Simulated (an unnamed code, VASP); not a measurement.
**Two plane-wave programs on TiO**

```
Ti O
1.0
     2.85147   -0.01867    0.02528
    -1.44190    2.50072   -0.01402
     0.04936   -0.00310    5.63667
Ti O
2 2
Direct
  0.36304 0.67074 0.25687
  0.68647 0.33455 0.72170
  0.01988 0.06817 0.99151
  0.05800 0.02437 0.49667
```

Change from the starting cell: ecut displaced: 600 eV.

Alike in both runs: task single point; functional r2SCAN; k mesh 12 × 12 × 6; occupations gaussian, width 0.1 eV; no spin polarisation.

```csv
,VASP,unnamed code
version,VASP 6.6.1,unnamed code
potentials or method,"VASP PAW PBE potentials, release 64 (Ti_sv, O), cutoff 520 eV","scalar-relativistic, plane waves, PAW"
valence electrons in the cell,36,36
```

VASP gave:

```
gap on the k mesh at the Fermi level (eV)                     : none
pressure (GPa)                                                : -4.1
traceless stress, the component that is largest in VASP (GPa) : 1.99
rms of the force components (eV/Å)                            : 1.187
```

Problem. Which values does the unnamed code return?

Solution. gap on the k mesh at the Fermi level (eV): none; pressure (GPa): -5.7; traceless stress, the component that is largest in VASP (GPa): 2.12; rms of the force components (eV/Å): 1.169.

VASP's potentials were made for PBE, not for r2SCAN. Atom by atom the forces differ by 0.019 eV/Å (rms over components). A gap of «none» marks a metal or a gap that the smearing closes.

How long it took:

|  | VASP | unnamed code |
| --- | --- | --- |
| wall time | not given | 100 s |
| run on | 1 core | 1 thread |
| processor | Intel Xeon 6975P-C (Granite Rapids) | Arm Neoverse V2 |
| launch command | `mpirun -np 1 vasp_std > vasp.out` | `dft run input.yaml --threads 1 --pin off --max-ram 2560MiB --backend cpu --events-out ev --progress --plain --runs-dir out` |

Each time is that of a single run on a shared host, so it is rough. A time includes anything else that the run computed. The unnamed code was a development build.
